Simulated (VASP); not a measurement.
# HgTe (P1) in VASP: notebook

The runs below take HgTe through single point, with r2SCAN.

All numbers are computed with VASP 6.6.1; they aren't measurements. Logs are shortened: lines on timing, memory, paths and dates and some standing lists are left out, and cuts for length are marked.

## 1. The cell of the first run

The typed cell holds 6 atoms: a = 4.655 Å, b = 4.655 Å, c = 10.423 Å, α = 90.00°, β = 90.00°, γ = 120.00°.

## 2. Single point, r2SCAN (atom 4 (Te) moved +0.075 Å along Cartesian [1 0 0])

Input file POSCAR:

```
HgTe
1.0
    4.6554375016      0.0000000000      0.0000000000
   -2.3277187508      4.0317271421      0.0000000000
    0.0000000000      0.0000000000     10.4231886400
Hg Te
3 3
Direct
    0.3161415300      0.3161415300      0.0000000000
    0.0000000000      0.6838584700      0.6666666667
    0.6838584700      0.0000000000      0.3333333333
    0.5016811437      0.4855709500      0.5000000000
    0.0000000000      0.5144290500      0.1666666667
    0.5144290500      0.0000000000      0.8333333333
```

Input file INCAR.step1:

```
SYSTEM = HgTe
PREC = Accurate ; ENCUT = 520
ISMEAR = 0 ; SIGMA = 0.05
LREAL = .False. ; LASPH = .True.
NELM = 60 ; NBANDS = 36
GGA = PE ; ALGO = Normal
EDIFF = 1E-4 ; LWAVE = .True.
LCHARG = .False.
```

Input file INCAR.step2:

```
SYSTEM = HgTe
PREC = Accurate ; ENCUT = 520
EDIFF = 1E-6 ; ISMEAR = 0
SIGMA = 0.05 ; LREAL = .False.
LASPH = .True. ; NELM = 60
ALGO = Normal ; ISIF = 2
LWAVE = .False. ; LCHARG = .True.
METAGGA = R2SCAN ; LMIXTAU = .True.
LELF = .True. ; LVHAR = .True.
NBANDS = 36 ; ISTART = 1
```

Input file KPOINTS:

```
Automatic mesh
0
Gamma
  6 6 4
  0 0 0
```

Potentials or basis: VASP PAW PBE potentials, release 64 (Hg, Te).

On the command line:

```console
cat potpaw_PBE.64/Hg/POTCAR potpaw_PBE.64/Te/POTCAR > POTCAR
cp INCAR.step1 INCAR
mpirun -np 1 vasp_std > vasp.out
cp INCAR.step2 INCAR
mpirun -np 1 vasp_std > vasp.out
```

OUTCAR:

```text
SYSTEM = HgTe
   PREC = Accurate
   ENCUT = 520
   EDIFF = 1E-6
   ISMEAR = 0
   LREAL = .False.
   LASPH = .True.
   NELM = 60
   ISIF = 2
   METAGGA = R2SCAN
   ISTART = 1

 ion  position               nearest neighbor table
   1  0.316  0.316  0.000-   6 2.72   5 2.72   6 3.33   5 3.33   5 3.69   6 3.69
   2  0.000  0.684  0.667-   4 2.67   6 2.72   6 3.33   4 3.39   6 3.69   4 3.70
   3  0.684  0.000  0.333-   5 2.72   4 2.73   4 3.28   5 3.33   5 3.69   4 3.74
   4  0.502  0.486  0.500-   2 2.67   3 2.73   3 3.28   2 3.39   2 3.70   3 3.74
   5  0.000  0.514  0.167-   3 2.72   1 2.72   3 3.33   1 3.33   3 3.69   1 3.69
   6  0.514  0.000  0.833-   2 2.72   1 2.72   2 3.33   1 3.33   2 3.69   1 3.69

  LATTYP: Found a hexagonal cell.
 ALAT       =     4.6554375016
 C/A-ratio  =     2.2389278422

  Lattice vectors:

 A1 = (   4.6554375016,   0.0000000000,   0.0000000000)
 A2 = (  -2.3277187508,   4.0317271421,   0.0000000000)
 A3 = (   0.0000000000,   0.0000000000,  10.4231886400)

Analysis of symmetry for initial positions (statically):
=====================================================================
 Subroutine PRICEL returns:
 Original cell was already a primitive cell.

 Routine SETGRP: Setting up the symmetry group for a
 hexagonal supercell.

 Subroutine GETGRP returns: Found  1 space group operations
 (whereof  1 operations were pure point group operations)
 out of a pool of 24 trial point group operations.

The static configuration has the point symmetry C_1 .

Analysis of symmetry for dynamics (positions and initial velocities):
=====================================================================
 Subroutine PRICEL returns:
 Original cell was already a primitive cell.

 Routine SETGRP: Setting up the symmetry group for a
 hexagonal supercell.

 Subroutine GETGRP returns: Found  1 space group operations
 (whereof  1 operations were pure point group operations)
 out of a pool of 24 trial point group operations.

The dynamic configuration has the point symmetry C_1 .

 Subroutine INISYM returns: Found  1 space group operations
 (whereof  1 operations are pure point group operations),
 and found     1 'primitive' translations

----------------------------------------------------------------------------------------

                                     Primitive cell

  volume of cell :     195.6376

  direct lattice vectors                    reciprocal lattice vectors
     4.655437502  0.000000000  0.000000000     0.214802583  0.124016329  0.000000000
    -2.327718751  4.031727142  0.000000000     0.000000000  0.248032658  0.000000000
     0.000000000  0.000000000 10.423188640     0.000000000  0.000000000  0.095939931

  length of vectors
     4.655437502  4.655437502 10.423188640     0.248032658  0.248032658  0.095939931

  position of ions in fractional coordinates (direct lattice)
     0.316141530  0.316141530  0.000000000
     0.000000000  0.683858470  0.666666667
     0.683858470  0.000000000  0.333333333
     0.501681144  0.485570950  0.500000000
     0.000000000  0.514429050  0.166666667
     0.514429050  0.000000000  0.833333333

  ion indices of the primitive-cell ions
   primitive index   ion index
                 1           1
                 2           2
                 3           3
                 4           4
                 5           5
                 6           6

----------------------------------------------------------------------------------------

 KPOINTS: Automatic mesh

Automatic generation of k-mesh.
 Grid dimensions read from file:
 generate k-points for:    6    6    4

 Generating k-lattice:

  Cartesian coordinates                     Fractional coordinates (reciprocal lattice)
     0.035800430  0.020669388  0.000000000     0.166666667 -0.000000000  0.000000000
     0.000000000  0.041338776  0.000000000     0.000000000  0.166666667  0.000000000
     0.000000000  0.000000000  0.023984983     0.000000000  0.000000000  0.250000000

  Length of vectors
     0.041338776  0.041338776  0.023984983

  Shift w.r.t. Gamma in fractional coordinates (k-lattice)
     0.000000000  0.000000000  0.000000000

 Subroutine IBZKPT returns following result:
 ===========================================

 Found     76 irreducible k-points:

 Following reciprocal coordinates:
            Coordinates               Weight
  0.000000  0.000000  0.000000      1.000000
  0.166667 -0.000000  0.000000      2.000000
  0.000000  0.166667  0.000000      2.000000
 -0.166667  0.166667  0.000000      2.000000
  0.333333 -0.000000  0.000000      2.000000
  0.000000  0.333333  0.000000      2.000000
[... 16 lines left out ...]
  0.000000  0.166667  0.250000      2.000000
 -0.166667  0.166667  0.250000      2.000000
 [... further k-points ...]
   k-points           NKPTS =     76   k-points in BZ     NKDIM =     76   number of bands    NBANDS=     36
   number of dos      NEDOS =    301   number of ions     NIONS =      6
   total plane-waves  NPLWV = 103680
   dimension x,y,z NGX =    36 NGY =   36 NGZ =   80
   dimension x,y,z NGXF=    72 NGYF=   72 NGZF=  160
   ions per type =               3   3
   NGX,Y,Z   is equivalent  to a cutoff of  12.86, 12.86, 12.76 a.u.
   NGXF,Y,Z  is equivalent  to a cutoff of  25.71, 25.71, 25.52 a.u.
 SYSTEM =  HgTe
   PREC   = accura    normal or accurate (medium, high low for compatibility)
   ISTART =      1    job   : 0-new  1-cont  2-samecut
   ICHARG =      0    charge: 1-file 2-atom 10-const
   ISPIN  =      1    spin polarized calculation?
   LNONCOLLINEAR =      F non collinear calculations
   LSORBIT =      F    spin-orbit coupling
   LASPH  =      T    aspherical Exc in radial PAW
   ENCUT  =  520.0 eV  38.22 Ry    6.18 a.u.   8.66  8.66 19.38*2*pi/ulx,y,z
   NELM   =     60;   NELMIN=  2; NELMDL=  0     # of ELM steps
   EDIFF  = 0.1E-05   stopping-criterion for ELM
   LREAL  =      F    real-space projection
   EDIFFG = 0.1E-04   stopping-criterion for IOM
   NSW    =      0    number of steps for IOM
   IBRION =     -1    ionic relax: 0-MD 1-quasi-New 2-CG
   NFREE  =      0    steps in history (QN), initial steepest desc. (CG)
   ISIF   =      2    stress and relaxation
   ISYM   =      2    0-nonsym 1-usesym 2-fastsym
   POTIM  = 0.5000    time-step for ionic-motion
   TEBEG  =    0.0;   TEEND  =   0.0 temperature during run
   PSTRESS=    0.0 pullay stress
   NELECT =      54.0000    total number of electrons
   NUPDOWN=      -1.0000    fix difference up-down
   EMIN   =  10.00;   EMAX   =-10.00  energy-range for DOS
   EFERMI =   0.00;   METHOD = LEGACY
   ISMEAR =     0;   SIGMA  =   0.05  broadening in eV -4-tet -1-fermi 0-gaus
   EFERMI_NEDOS =   21; number of points for ismear=-14 and -15
   IALGO  =     38    algorithm
   IMIX   =      4    mixing-type and parameters
     AMIX     =   0.40;   BMIX     =  1.00
     AMIX_MAG =   1.60;   BMIX_MAG =  1.00
  volume/ion in A,a.u.               =      32.61       220.04
  Fermi-wavevector in a.u.,A,eV,Ry     =   1.065914  2.014285 15.458556  1.136172
  Thomas-Fermi vector in A             =   2.201481
   LORBIT       =      0    0 simple, 1 ext, 2 COOP (PROOUT), +10 PAW based schemes
   METAGGA = R2SCAN    functional components
   LHFCALC =     F    Hartree Fock is set to
   AEXX    =    0.0000 exact exchange contribution
   IVDW    =     0    specifies the selected vdW correction
   LEPSILON=     F    determine dielectric tensor
   LRPA    =     F    only Hartree local field effects (RPA)
 non-spin polarized calculation
 Gauss-broadening in eV      SIGMA  =   0.05
  energy-cutoff  :      520.00
  volume of cell :      195.64
 maximum number of plane-waves:      5293
 NGX is ok and might be reduce to    36
   NGX = 17   NGY = 17   NGZ = 39

 number of electron      53.9999996 magnetization

 Free energy of the ion-electron system (eV)
  ---------------------------------------------------
  ext. energy  EPLUGINS =         0.00000000
  ---------------------------------------------------
  free energy    TOTEN  =      -225.25821165 eV

  energy without entropy =     -225.25821165  energy(sigma->0) =     -225.25821165

 E-fermi :   3.2655     XC(G=0):  -9.5997

 val. band max:        3.0069337992   @ k =   0.0000   0.0000   0.5000
 cond. band min:       3.8636819538   @ k =   0.0000   0.0000   0.0000
 fundamental gap:      0.8567481547
 Fermi energy:         3.2654750741

 k-point     1 :       0.0000    0.0000    0.0000
  band No.  band energies     occupation
      1      -9.2645      2.00000
      2      -8.3845      2.00000
      3      -8.3437      2.00000
      4      -4.5822      2.00000
      5      -4.5207      2.00000
      6      -4.2607      2.00000
[... 28 lines left out ...]
     35       7.9926      0.00000
     36       8.7753      0.00000

 k-point     2 :       0.1667   -0.0000    0.0000
  band No.  band energies     occupation
      1      -9.1337      2.00000
      2      -8.3522      2.00000
      3      -8.3045      2.00000
      4      -4.5929      2.00000
      5      -4.5427      2.00000
      6      -4.2381      2.00000
[... 28 lines left out ...]
     35       8.1964      0.00000
     36       8.7080      0.00000

 k-point     3 :       0.0000    0.1667    0.0000
  band No.  band energies     occupation
      1      -9.1333      2.00000
      2      -8.3660      2.00000
      3      -8.2893      2.00000
      4      -4.6021      2.00000
      5      -4.5409      2.00000
      6      -4.2487      2.00000
[... 28 lines left out ...]
     35       8.1669      0.00000
     36       8.7077      0.00000
[... 742 lines left out ...]
 k-point    23 :       0.0000    0.1667    0.2500
  band No.  band energies     occupation
      1      -9.0710      2.00000
      2      -8.6473      2.00000
      3      -8.0471      2.00000
      4      -4.7965      2.00000
      5      -4.3693      2.00000
      6      -4.2536      2.00000
[... 28 lines left out ...]
     35       8.2896      0.00000
     36       8.8924      0.00000

 k-point    24 :      -0.1667    0.1667    0.2500
  band No.  band energies     occupation
      1      -9.0779      2.00000
      2      -8.6282      2.00000
      3      -8.0627      2.00000
      4      -4.7896      2.00000
      5      -4.3775      2.00000
      6      -4.2350      2.00000
[... 28 lines left out ...]
     35       8.2268      0.00000
     36       8.4673      0.00000

 [... further k-points ...]

------------------------ aborting loop because EDIFF is reached ----------------------------------------

  FORCE on cell =-STRESS in cart. coord.  units (eV):
  Direction    XX          YY          ZZ          XY          YZ          ZX
  --------------------------------------------------------------------------------------
  -------------------------------------------------------------------------------------
  Total        0.4881645      0.0873537      0.1810793      0.1959578      0.0825901      0.2334018
  in kB        3.9978321      0.7153848      1.4829518      1.6047997      0.6763731      1.9114485
  external PRESSURE =       2.0653896 kB  Pullay stress =       0.0000000 kB

 VOLUME and BASIS-vectors are now :
 -----------------------------------------------------------------------------
  energy-cutoff  :      520.00
  volume of cell :      195.64
      direct lattice vectors                 reciprocal lattice vectors
     4.655437502  0.000000000  0.000000000     0.214802583  0.124016329  0.000000000
    -2.327718751  4.031727142  0.000000000     0.000000000  0.248032658  0.000000000
     0.000000000  0.000000000 10.423188640     0.000000000  0.000000000  0.095939931

 POSITION                                       TOTAL-FORCE (eV/Angst)
 -----------------------------------------------------------------------------------
      0.73589      1.27460      0.00000        -0.016065     -0.001469      0.002596
     -1.59183      2.75713      6.94879         0.228797      0.136043      0.207080
      3.18366      0.00000      3.47440         0.032708     -0.030408      0.024692
      1.20527      1.95769      5.21159        -0.298719     -0.090136     -0.209406
     -1.19745      2.07404      1.73720         0.041099      0.014082     -0.006886
      2.39489      0.00000      8.68599         0.012179     -0.028112     -0.018076
 -----------------------------------------------------------------------------------
    total drift:                                0.000091     -0.000094      0.000002

  FREE ENERGIE OF THE ION-ELECTRON SYSTEM (eV)
  ---------------------------------------------------
  free  energy   TOTEN  =      -225.2582116456 eV

  energy  without entropy=     -225.2582116456  energy(sigma->0) =     -225.25821165
```

Run time: 49 min. Hardware: 1 thread of Oxide Virtual Turin-like, shared host; peak memory 0.61 GiB.

What came out:

```yaml
Free_energy: -225.2582 eV
Pressure: 0.2 GPa
Largest_force: 0.376 eV/Å
Band_gap_on_the_k_mesh: 0.86 eV (least direct gap 1.03 eV)
```

Forces on the atoms (eV/Å):
```
Hg  -0.016 -0.001  0.003
Hg   0.229  0.136  0.207
Hg   0.033 -0.030  0.025
Te  -0.299 -0.090 -0.209
Te   0.041  0.014 -0.007
Te   0.012 -0.028 -0.018
```

Stress tensor (GPa, compression positive):
```
0.40 0.16 0.19
0.16 0.07 0.07
0.19 0.07 0.15
```

Caveat: the cell differs from its parent crystal (atom 4 (Te) moved +0.075 Å along Cartesian [1 0 0]); the PAW data sets were made with another functional, which shifts forces and pressure a little; spin-orbit coupling is left out, which moves the levels of the heavy elements. A k mesh can miss the band edges.

## 3. Single point, r2SCAN (atom 4 (Te) moved +0.025 Å along Cartesian [1 0 0])

Changes to POSCAR since step 2:

```diff
@@ -11,3 +11,3 @@
     0.6838584700      0.0000000000      0.3333333333
-    0.5016811437      0.4855709500      0.5000000000
+    0.4909410146      0.4855709500      0.5000000000
     0.0000000000      0.5144290500      0.1666666667
```

Input file INCAR.step1:

```
PREC = Accurate
ENCUT = 520
ISMEAR = 0
SIGMA = 0.05
LREAL = F
LASPH = T
NELM = 80
NBANDS = 36
GGA = PE
ALGO = Normal
EDIFF = 1E-4
LWAVE = T
LCHARG = F
```

Input file INCAR.step2:

```
PREC = Accurate
ENCUT = 520
EDIFF = 1E-6
ISMEAR = 0
SIGMA = 0.05
LREAL = F
LASPH = T
NELM = 80
ALGO = Normal
ISIF = 2
LWAVE = F
LCHARG = F
METAGGA = R2SCAN
LMIXTAU = T
NBANDS = 36
ISTART = 1
```

Input file KPOINTS:

```
Automatic mesh
0
Gamma
  6 6 4
```

Potentials or basis: VASP PAW PBE potentials, release 64 (Hg, Te).

On the command line:

```console
cat potpaw_PBE.64/Hg/POTCAR potpaw_PBE.64/Te/POTCAR > POTCAR
cp INCAR.step1 INCAR
mpirun -np 1 vasp_std > vasp.out
cp INCAR.step2 INCAR
mpirun -np 1 vasp_std > vasp.out
```

Wall time 50 min (1 thread of Oxide Virtual Turin-like, shared host); peak memory 0.61 GiB.

The run converged. Its results:

```
Free energy            : -225.2680 eV
Pressure               : 0.0 GPa
Largest force          : 0.118 eV/Å
Band gap on the k mesh : 0.85 eV (least direct gap 1.03 eV)
```

Forces in eV/Å, atoms in the order of the input:
```
Hg  -0.007 -0.004  0.001
Hg   0.070  0.046  0.063
Hg   0.014 -0.009  0.008
Te  -0.095 -0.028 -0.064
Te   0.013  0.005 -0.002
Te   0.005 -0.010 -0.007
```

Stress tensor (GPa, compression positive):
```
 0.15  0.05  0.06
 0.05  0.04  0.02
 0.06  0.02 -0.04
```

Levels at points of the mesh, in eV from the valence-band top:
```tsv
k point	band 23	band 24	band 25	band 26	band 27	band 28	band 29	band 30	band 31	band 32
(0.00, 0.00, 0.00)	-1.26	-1.25	-0.20	-0.19	-0.18	0.85	2.51	2.54	3.45	3.46
(0.50, 0.00, 0.00)	-2.38	-2.05	-1.35	-1.05	-0.89	1.01	1.86	2.03	2.92	4.72
(0.00, 0.50, 0.00)	-2.39	-2.03	-1.34	-1.06	-0.90	1.00	1.90	2.05	2.91	4.69
(0.50, 0.50, 0.00)	-2.39	-2.03	-1.35	-1.06	-0.89	0.99	1.88	2.06	2.90	4.71
(0.00, 0.00, 0.50)	-1.30	-1.29	-0.28	-0.28	0.00	1.74	1.76	2.54	2.95	4.47
(0.50, 0.00, 0.50)	-2.32	-2.05	-1.94	-1.05	-0.78	1.25	1.83	2.75	2.90	4.09
(0.00, 0.50, 0.50)	-2.33	-2.05	-1.93	-1.06	-0.78	1.28	1.83	2.73	2.91	4.08
(0.50, 0.50, 0.50)	-2.33	-2.05	-1.93	-1.05	-0.78	1.27	1.82	2.74	2.92	4.08
```

Caveat: the cell differs from its parent crystal (atom 4 (Te) moved +0.025 Å along Cartesian [1 0 0]); the PAW data sets were made with another functional, which shifts forces and pressure a little; spin-orbit coupling is left out, which moves the levels of the heavy elements.
